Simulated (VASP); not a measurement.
# Li7Mg8As8 (a cell with a defect): single point with LDA

The system is Li7Mg8As8 (a cell with a defect).

```
Li Mg As
1.0
     0.00000    6.21777    6.21777
     6.21777    0.00000    6.21777
     6.21777    6.21777    0.00000
Li Mg As
7 8 8
Direct
  0.09371 0.02640 0.91766
  0.00246 0.00462 0.42444
  0.98225 0.49461 0.02452
  0.12426 0.41250 0.47051
  0.55253 0.02501 0.96700
  0.41001 0.03960 0.58800
  0.49271 0.56901 0.48507
  0.25488 0.19343 0.26817
  0.27513 0.33565 0.77759
  0.30676 0.69960 0.18359
  0.17288 0.77365 0.75444
  0.65955 0.33218 0.20320
  0.71792 0.29346 0.75880
  0.79460 0.68694 0.37501
  0.71373 0.74154 0.79443
  0.22302 0.07044 0.07570
  0.06752 0.12455 0.58424
  0.11056 0.54068 0.16402
  0.06241 0.63869 0.60841
  0.78267 0.07156 0.08824
  0.61594 0.21305 0.55642
  0.65154 0.64575 0.15428
  0.50563 0.67032 0.74266
```

* Program: VASP 6.6.1
* Task: single point
* Functional: LDA
* Potentials or basis: VASP PAW LDA potentials, release 64 (Li_sv, Mg, As)
* Cutoff: 650 eV
* k mesh: 1 × 1 × 1
* Occupations: fermi-dirac, width 0.05 eV
* Spin: no spin polarisation
* Dipole correction: no
* Charge: -1
* Further INCAR settings: ALGO = Normal; EDIFF = 1e-06; NBANDS = 56; NELECT = 78.0

The largest force is 1.477 eV/Å.

Forces on the atoms (eV/Å):
```
Li  -0.007 -0.107  0.225
Li   0.141 -0.119 -0.315
Li  -0.122 -0.293 -0.499
Li   0.455  0.154 -0.035
Li  -0.292  0.534 -0.335
Li  -0.221  0.216  0.042
Li  -0.112 -0.063 -0.315
Mg  -0.956 -0.651  0.710
Mg  -0.751  0.106  0.145
Mg   0.307 -0.280  0.212
Mg   0.080 -0.097 -0.306
Mg   0.043  0.458 -0.110
Mg   0.024  0.256  0.200
Mg   0.431 -0.952  0.592
Mg   0.063  0.193  0.156
As  -0.347  0.217  0.406
As   0.280  1.122 -0.920
As   0.067  0.582  0.900
As  -0.155  0.183  0.054
As  -0.107 -0.397 -0.765
As   1.061 -0.082 -0.454
As   0.379 -0.894  0.675
As  -0.262 -0.084 -0.262
```

Levels at points of the mesh, in eV from the Fermi level:
```csv
k point,band 36,band 37,band 38,band 39,band 40,band 41,band 42,band 43
"(0.00, 0.00, 0.00)",-0.61,-0.58,-0.39,-0.26,0.26,0.76,1.03,1.38
```

Wall time 2.2 min on 1 thread of Intel Xeon 8481C (shared host), peak memory 0.65 GiB.

Caveat: the k points lie up to 0.88 Å⁻¹ apart, too coarse for converged energies, forces and pressures; the cell carries a net charge on a neutralising background, which shifts energy and pressure; the cell is charged against a uniform background, so pressure and absolute levels hang on convention; the atoms stand as in a frame of molecular dynamics.
